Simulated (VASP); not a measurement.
RbH2: single point with PBE

Crystal: RbH2.

```xyz
6
Lattice="5.3413 0.0000 0.0000 -2.6706 4.6257 0.0000 0.0000 0.0000 9.0181" Properties=species:S:1:pos:R:3 pbc="T T T"
Rb    0.0000    3.0838    2.2545
Rb    2.6706    1.5419    6.7636
H     0.0000    3.0838    6.3798
H     2.6706    1.5419    1.8708
H     0.0000    3.0838    7.1473
H     2.6706    1.5419    2.6383
```

- Program: VASP 6.6.1
- Task: single point
- Functional: PBE
- Potentials or basis: VASP PAW PBE potentials, release 64 (Rb_sv, H)
- Cutoff: 500 eV
- k mesh: 6 × 6 × 2
- Occupations: gaussian, width 0.1 eV
- Spin: no spin polarisation

```
Pressure               : 0.0 GPa
Largest force          : 0.022 eV/Å
Band gap on the k mesh : zero (bands 11 and 12 overlap by 1.07 eV)
```

Forces in eV/Å, atoms in the order of the input:
```
Rb   0.000  0.000  0.000
Rb   0.000  0.000  0.000
H    0.000  0.000  0.022
H    0.000  0.000  0.022
H    0.000  0.000 -0.022
H    0.000  0.000 -0.022
```

Stress tensor (GPa, compression positive):
```
 0.09  0.00  0.00
 0.00  0.09  0.00
 0.00  0.00 -0.11
```

Levels at points of the mesh, in eV from the Fermi level:
```
           k point  band 7  band 8  band 9  band 10  band 11  band 12  band 13  band 14  band 15  band 16
(0.00, 0.00, 0.00)  -13.14  -13.09   -8.87    -8.82    -0.63    -0.26     1.80     2.77     2.77     2.93
(0.50, 0.00, 0.00)  -13.12  -13.10   -8.72    -8.70     0.13     0.76     0.76     0.80     2.14     3.10
(0.00, 0.00, 0.50)  -13.12  -13.12   -8.85    -8.85    -0.52    -0.52     2.17     2.17     2.79     2.79
(0.50, 0.00, 0.50)  -13.11  -13.11   -8.71    -8.71     0.02     0.02     1.30     1.30     2.55     2.55
```

It took 54 s on 1 thread of Intel(R) Xeon(R) Processor (Emerald Rapids), on a shared host, peak memory 0.33 GiB.
